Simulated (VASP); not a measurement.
# MgB2 (P6/mmm) in VASP: single point with PBE

Aim: the single point of MgB2 with PBE.

All numbers are computed with VASP 6.6.1; they aren't measurements. Logs are shortened: lines on timing, memory, paths and dates and some standing lists are left out, and cuts for length are marked.

## 1. The cell of the first run

Symmetry: P6/mmm, No. 191, hexagonal system. The conventional cell has a = 3.075 Å, b = 3.075 Å, c = 3.524 Å, α = 90.00°, β = 90.00°, γ = 120.00°. Mg (site symmetry 6/mmm) has 12 B at 2.50 Å and 6 Mg at 3.08 Å within 3.3 Å. B (site symmetry -6m2) has 3 B at 1.78 Å within 2.4 Å.

## 2. Single point, PBE

Input file INCAR:

```
SYSTEM = MgB2
ALGO = Normal
EDIFF = 1E-6
ENCUT = 520
GGA = PE
ISIF = 2
ISMEAR = 0
LASPH = .True.
LCHARG = .False.
LREAL = .False.
LWAVE = .False.
NBANDS = 11
NELM = 100
PREC = Accurate
SIGMA = 0.1
```

Input file KPOINTS:

```
k-points
0
Gamma
  24 24 18
  0 0 0
```

Input file POSCAR:

```
MgB2
1.0
    3.0753710793      0.0000000000      0.0000000000
   -1.5376855397      2.6633494808      0.0000000000
    0.0000000000      0.0000000000      3.5241503870
Mg B
1 2
Direct
    0.0000000000      0.0000000000      0.0000000000
    0.3333333333      0.6666666667      0.5000000000
    0.6666666667      0.3333333333      0.5000000000
```

Potentials or basis: VASP PAW PBE potentials, release 64 (Mg, B).

Started as:

```console
> cat potpaw_PBE.64/Mg/POTCAR potpaw_PBE.64/B/POTCAR > POTCAR
> mpirun -np 1 vasp_std > vasp.out
```

OUTCAR:

```text
SYSTEM = MgB2
   EDIFF = 1E-6
   ENCUT = 520
   GGA = PE
   ISIF = 2
   ISMEAR = 0
   LASPH = .True.
   LREAL = .False.
   NELM = 100
   PREC = Accurate

 ion  position               nearest neighbor table
   1  0.000  0.000  0.000-   2 2.50   3 2.50   2 2.50   3 2.50   3 2.50   3 2.50   2 2.50   2 2.50
                             3 2.50   3 2.50   2 2.50   2 2.50
   2  0.333  0.667  0.500-   3 1.78   3 1.78   3 1.78   1 2.50   1 2.50   1 2.50   1 2.50   1 2.50
                             1 2.50
   3  0.667  0.333  0.500-   2 1.78   2 1.78   2 1.78   1 2.50   1 2.50   1 2.50   1 2.50   1 2.50
                             1 2.50

  LATTYP: Found a hexagonal cell.
 ALAT       =     3.0753710793
 C/A-ratio  =     1.1459268804

  Lattice vectors:

 A1 = (   3.0753710793,   0.0000000000,   0.0000000000)
 A2 = (  -1.5376855397,   2.6633494808,   0.0000000000)
 A3 = (   0.0000000000,   0.0000000000,   3.5241503870)

Analysis of symmetry for initial positions (statically):
=====================================================================
 Subroutine PRICEL returns:
 Original cell was already a primitive cell.

 Routine SETGRP: Setting up the symmetry group for a
 hexagonal supercell.

 Subroutine GETGRP returns: Found 24 space group operations
 (whereof 24 operations were pure point group operations)
 out of a pool of 24 trial point group operations.

The static configuration has the point symmetry D_6h.

Analysis of symmetry for dynamics (positions and initial velocities):
=====================================================================
 Subroutine PRICEL returns:
 Original cell was already a primitive cell.

 Routine SETGRP: Setting up the symmetry group for a
 hexagonal supercell.

 Subroutine GETGRP returns: Found 24 space group operations
 (whereof 24 operations were pure point group operations)
 out of a pool of 24 trial point group operations.

The dynamic configuration has the point symmetry D_6h.

 Subroutine INISYM returns: Found 24 space group operations
 (whereof 24 operations are pure point group operations),
 and found     1 'primitive' translations

----------------------------------------------------------------------------------------

                                     Primitive cell

  volume of cell :      28.8656

  direct lattice vectors                    reciprocal lattice vectors
     3.075371079  0.000000000  0.000000000     0.325164012  0.187733530  0.000000000
    -1.537685540  2.663349481  0.000000000     0.000000000  0.375467060  0.000000000
     0.000000000  0.000000000  3.524150387     0.000000000  0.000000000  0.283756336

[... 97 lines left out ...]
   NUPDOWN=      -1.0000    fix difference up-down
   EMIN   =  10.00;   EMAX   =-10.00  energy-range for DOS
   EFERMI =   0.00;   METHOD = LEGACY
   ISMEAR =     0;   SIGMA  =   0.10  broadening in eV -4-tet -1-fermi 0-gaus
   EFERMI_NEDOS =   21; number of points for ismear=-14 and -15
   IALGO  =     38    algorithm
   IMIX   =      4    mixing-type and parameters
     AMIX     =   0.40;   BMIX     =  1.00
     AMIX_MAG =   1.60;   BMIX_MAG =  1.00
  volume/ion in A,a.u.               =       9.62        64.93
  Fermi-wavevector in a.u.,A,eV,Ry     =   1.067361  2.017020 15.500575  1.139260
  Thomas-Fermi vector in A             =   2.202975
   LORBIT       =      0    0 simple, 1 ext, 2 COOP (PROOUT), +10 PAW based schemes
   GGA     = PE    functional components
   LHFCALC =     F    Hartree Fock is set to
   AEXX    =    0.0000 exact exchange contribution
   IVDW    =     0    specifies the selected vdW correction
   LEPSILON=     F    determine dielectric tensor
   LRPA    =     F    only Hartree local field effects (RPA)
 non-spin polarized calculation
 Gauss-broadening in eV      SIGMA  =   0.10
  energy-cutoff  :      520.00
  volume of cell :       28.87
 maximum number of plane-waves:       796
 NGX is ok and might be reduce to    24
   NGX = 11   NGY = 11   NGZ = 13

 number of electron       8.0000000 magnetization

 Free energy of the ion-electron system (eV)
  ---------------------------------------------------
  ext. energy  EPLUGINS =         0.00000000
  ---------------------------------------------------
  free energy    TOTEN  =       -15.32516894 eV

  energy without entropy =      -15.32172813  energy(sigma->0) =      -15.32344853

 E-fermi :   5.2883     XC(G=0): -10.9331

 val. band max:        5.2734447273   @ k =   0.0417   0.0417   0.1111
 cond. band min:       5.2957930331   @ k =   0.3333   0.1250   0.5000
 fundamental gap:      0.0223483059
 Fermi energy:         5.2883314246

 k-point     1 :       0.0000    0.0000    0.0000
  band No.  band energies     occupation
      1      -7.1474      2.00000
      2       2.3238      2.00000
      3       5.6851      0.00000
      4       5.6851      0.00000
      5       6.9184      0.00000
      6      11.6647      0.00000
      7      11.6647      0.00000
      8      13.4992      0.00000
      9      15.3079      0.00000
     10      18.0657      0.00000
     11      21.4897      0.00000
[... 309 lines left out ...]
 k-point    24 :       0.4583    0.0417    0.0000
  band No.  band energies     occupation
      1      -3.3546      2.00000
      2      -2.3751      2.00000
      3       2.9973      2.00000
      4       5.4826      0.00601
      5       8.4163      0.00000
      6       9.3658      0.00000
      7      10.6043      0.00000
      8      12.4946      0.00000
      9      17.4636      0.00000
     10      18.8355      0.00000
     11      19.9851      0.00000

 [... further k-points ...]

------------------------ aborting loop because EDIFF is reached ----------------------------------------

  FORCE on cell =-STRESS in cart. coord.  units (eV):
  Direction    XX          YY          ZZ          XY          YZ          ZX
  --------------------------------------------------------------------------------------
  -------------------------------------------------------------------------------------
  Total       -0.0347028     -0.0347028     -0.0735513      0.0000000      0.0000000      0.0000000
  in kB       -1.9261738     -1.9261738     -4.0824508      0.0000000      0.0000000      0.0000000
  external PRESSURE =      -2.6449328 kB  Pullay stress =       0.0000000 kB

 VOLUME and BASIS-vectors are now :
 -----------------------------------------------------------------------------
  energy-cutoff  :      520.00
  volume of cell :       28.87
      direct lattice vectors                 reciprocal lattice vectors
     3.075371079  0.000000000  0.000000000     0.325164012  0.187733530  0.000000000
    -1.537685540  2.663349481  0.000000000     0.000000000  0.375467060  0.000000000
     0.000000000  0.000000000  3.524150387     0.000000000  0.000000000  0.283756336

 POSITION                                       TOTAL-FORCE (eV/Angst)
 -----------------------------------------------------------------------------------
      0.00000      0.00000      0.00000        -0.000000      0.000000      0.000000
     -0.00000      1.77557      1.76208        -0.000000      0.000000      0.000000
      1.53769      0.88778      1.76208         0.000000      0.000000      0.000000
 -----------------------------------------------------------------------------------
    total drift:                                0.000000     -0.000000      0.000000

  FREE ENERGIE OF THE ION-ELECTRON SYSTEM (eV)
  ---------------------------------------------------
  free  energy   TOTEN  =       -15.3251689370 eV

  energy  without entropy=      -15.3217281310  energy(sigma->0) =      -15.32344853
```

stdout:

```text
POSCAR found type information on POSCAR MgB
 POSCAR found :  2 types and       3 ions
 scaLAPACK will be used
 LDA part: xc-table for (Slater+PW92), standard interpolation
 POSCAR, INCAR and KPOINTS ok, starting setup
 FFT: planning ... GRIDC
 FFT: planning ... GRID_SOFT
 FFT: planning ... GRID
 WAVECAR not read
 entering main loop
```

Run time: 90 s. Hardware: 1 thread of Intel Xeon Platinum 8488C (Sapphire Rapids), shared host; peak memory 0.31 GiB.

Results:

| Item | Value |
| --- | --- |
| Free energy | -15.3252 eV |
| Pressure | -0.3 GPa |
| Band gap on the k mesh | zero (bands 4 and 5 overlap by 3.79 eV) |

Stress tensor (GPa, compression positive):
```
-0.19  0.00  0.00
 0.00 -0.19  0.00
 0.00  0.00 -0.41
```

The gap in the log of VASP goes by the Fermi energy; the results here count the filled bands.